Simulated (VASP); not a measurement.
A run of VASP 6.6.1 is set up as follows.

The input INCAR:

```
ALGO = Normal
DIPOL = 0.5 0.5 0.284
EDIFF = 1E-6
ENCUT = 400
GGA = PS
GGA_COMPAT = False
IDIPOL = 3
ISIF = 2
ISMEAR = 0
LASPH = True
LCHARG = True
LDIPOL = True
LELF = True
LREAL = False
LVACPOTAV = True
LVHAR = True
LWAVE = False
NBANDS = 20
NELM = 120
NELMDL = -8
PREC = Accurate
SIGMA = 0.03
```

KPOINTS

```
k-points
0
Gamma
  12 12 1
```

The input POSCAR:

```
Te2Mo
1.0
    3.4910011434      0.0000000000      0.0000000000
   -1.7455005717      3.0232956748      0.0000000000
    0.0000000000      0.0000000000     31.0400000020
Te Mo
2 1
Direct
    0.6666666667      0.3333333333      0.2257304293
    0.6666666667      0.3333333333      0.3419242098
    0.3333333333      0.6666666667      0.2838273196
```

Potentials or basis: VASP PAW PBE potentials, release 64 (Te, Mo_sv).

The run is started by

```bash
$ cat potpaw_PBE.64/Te/POTCAR potpaw_PBE.64/Mo_sv/POTCAR > POTCAR
$ mpirun -np 1 vasp_std > vasp.out
```

(1) Estimate the largest force.

(2) Estimate the band gap on the k mesh.

Results:

(1) 0.033 eV/Å.

(2) 1.20 eV.

Caveat: the PAW data sets were made with another functional, which shifts forces and pressure a little; spin-orbit coupling is left out, which moves the levels of the heavy elements.

Time and hardware: the PBEsol single point behind this (3 atoms in its input) took 3 min on one MPI rank of Intel Xeon 8481C. The host was shared with other jobs.
